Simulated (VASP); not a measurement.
Cr:

```
Cr
1.0
     0.00000    1.81674    1.81674
     1.81674    0.00000    1.81674
     1.81674    1.81674    0.00000
Cr
1
Direct
  0.00000 0.00000 0.00000
```

```yaml
Program: VASP 6.6.1
Task: relaxation of cell and atoms
Functional: r2SCAN
Potentials_or_basis: VASP PAW PBE potentials, release 64 (Cr_pv)
Cutoff: 600 eV
k_mesh: 15 × 15 × 15
Occupations: fermi-dirac, width 0.1 eV
Spin: no spin polarisation
```

At the start: pressure -6.5 GPa; volume 11.99 Å³/atom.

Q: How do energy, volume and symmetry change on relaxing?

A: Over 3 steps the energy falls by 6.7 meV/atom and the volume is 11.68 Å³/atom (-2.6 %); space group Fm-3m (No. 225, to 0.05 Å).

Step by step:
```
step  energy change (eV)  largest force (eV/Å)  pressure (GPa)  volume (Å³)
   1              0.0000                0.0000           -6.49        11.99
   2              0.0121                0.0000           12.23        11.17
   3             -0.0067                0.0000           -0.03        11.68
```

Final structure:
```yaml
crystal:
  lattice:
    - [0.00000, 1.80076, 1.80076]
    - [1.80076, 0.00000, 1.80076]
    - [1.80076, 1.80076, 0.00000]
  atoms:
    - { symbol: Cr, position: [0.00000, 0.00000, 0.00000] }
```

Caveat: the PAW data sets were made with another functional, which shifts forces and pressure a little; the run has no spin polarisation.

The r2SCAN cell relaxation behind this took 4.2 min on one MPI rank of Intel Xeon 8259CL. Command: `mpirun -np 1 vasp_std > vasp.out`. The host was shared with other jobs, which can slow a run.
